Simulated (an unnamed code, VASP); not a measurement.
## Two plane-wave programs on CrSeS

```
Cr S Se
1.0
     3.12455    0.00000    0.00000
    -1.56227    2.70594    0.00000
     0.00000    0.00000   30.25767
Cr S Se
1 1 1
Direct
  0.33333 0.66667 0.29941
  0.66667 0.33333 0.34617
  0.66667 0.33333 0.24676
```

Alike in both runs: task single point; functional r2SCAN; k mesh 12 × 12 × 1; no spin polarisation.

```csv
,VASP,unnamed code
version,VASP 6.6.1,unnamed code
potentials or method,"VASP PAW PBE potentials, release 64 (Cr_pv, S, Se)","plane waves, PAW"
plane-wave cutoff (eV),520,500
occupations,"gaussian, width 0.01 eV",fixed
valence electrons in the cell,24,36
```

VASP gave:

| Quantity | Value |
| --- | --- |
| gap on the k mesh at the Fermi level (eV) | 0.82 |
| rms of the force components (eV/Å) | 0.011 |

Problem. Estimate the unnamed code's values.

Solution. gap on the k mesh at the Fermi level (eV): 0.82; rms of the force components (eV/Å): 0.000.

VASP's potentials were made for PBE, not for r2SCAN. Atom by atom the forces differ by 0.011 eV/Å (rms over components). VASP's potentials hold 24 valence electrons a cell and the unnamed code's 36, so a difference there can come from the potentials and not from the codes.

Time and hardware:

- unnamed code: 19 s of wall time on 2 threads of an Arm Neoverse V1, started by `dft run input.yaml --threads 2 --pin off --max-ram 2764MiB --backend cpu --events-out ev --progress --plain --runs-dir out`.

Each run was timed once on a host shared with other jobs, which can slow it. A time includes anything else that the run computed. The unnamed code was a development build. These times show the scale of the cost.
